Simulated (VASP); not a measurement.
Crystal: CdS.

```
Cd S
1.0
     4.40853    0.00000    0.00000
    -2.20426    3.81790    0.00000
     0.00000    0.00000    5.74812
Cd S
2 2
Direct
  0.33333 0.66667 0.25000
  0.66667 0.33333 0.75000
  0.66667 0.33333 0.25000
  0.33333 0.66667 0.75000
```

Program: VASP 6.6.1. Alike in all runs: task single point; no spin polarisation; cell as given; smearing gaussian 0.01 eV.

Problem. Order these runs on this cell by their pressure, lowest first.
A. level LDA; potentials or basis VASP PAW LDA potentials, release 64 (Cd, S); k mesh 3 × 3 × 2; cutoff (eV) 500
B. level r2SCAN; potentials or basis VASP PAW PBE potentials, release 64 (Cd, S); k mesh 6 × 6 × 2; cutoff (eV) 550
C. level PBE; potentials or basis VASP PAW PBE potentials, release 64 (Cd, S); k mesh 3 × 3 × 2; cutoff (eV) 500
D. level PBEsol; potentials or basis VASP PAW PBE potentials, release 64 (Cd, S); k mesh 3 × 3 × 2; cutoff (eV) 500

Solution. A (-3.2 GPa), D (-1.1 GPa), B (0.5 GPa), C (2.1 GPa).

Caveats: all runs use coarse meshes; the PAW data sets were made with another functional, which shifts forces and pressure a little (at least some runs).

Wall-clock times with 4 atoms in the input: LDA single point, 14 s; PBE single point, 14 s; PBEsol single point, 15 s; r2SCAN single point, 2.9 min. They ran on one MPI rank of AMD EPYC 7R43 (Zen 3). Launch command: `mpirun -np 1 vasp_std > vasp.out`. Each time covers all that its run computed. The hosts were shared, so the times are rough.
